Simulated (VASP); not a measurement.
Runs of VASP 6.6.1 on Ni. The structure is that of space group Fm-3m (No. 225), or close to it. The cells are those of the table. 

```csv
cell,gap on the mesh (eV),pressure (GPa)
"a = 2.416 Å, angles 60.0°, 1 atom",none,11.7
"a = 2.517 Å, angles 60.0°, 1 atom",none,-14.2
"a = 2.467 Å, angles 60.0°, 1 atom",none,(a)
"a = 2.442 Å, angles 60.0°, 1 atom",none,3.4
"a = 2.492 Å, angles 60.0°, 1 atom",none,(b)
```

Alike in all rows: task single point; level r2SCAN; potentials or basis VASP PAW PBE potentials, release 64 (Ni); no spin polarisation; k mesh 16 × 16 × 16; cutoff (eV) 520; smearing fermi-dirac 0.1 eV.

Fill in the values left out.

(a) -3.6; (b) -9.4.

Caveats: the PAW data sets were made with another functional, which shifts forces and pressure a little; the run has no spin polarisation; the cell stands under tension (at least some runs); the cell stands under pressure (at least some runs).

A gap of «none» marks levels without a gap at the run's occupations.

Run times: 5 timed runs behind this (r2SCAN single point) took 50 to 73 s of wall time each (median 60 s), on one MPI rank of AMD EPYC 7R13 (Zen 3). Launch command: `mpirun -np 1 vasp_std > vasp.out`. The hosts were shared with other jobs, which can slow a run.
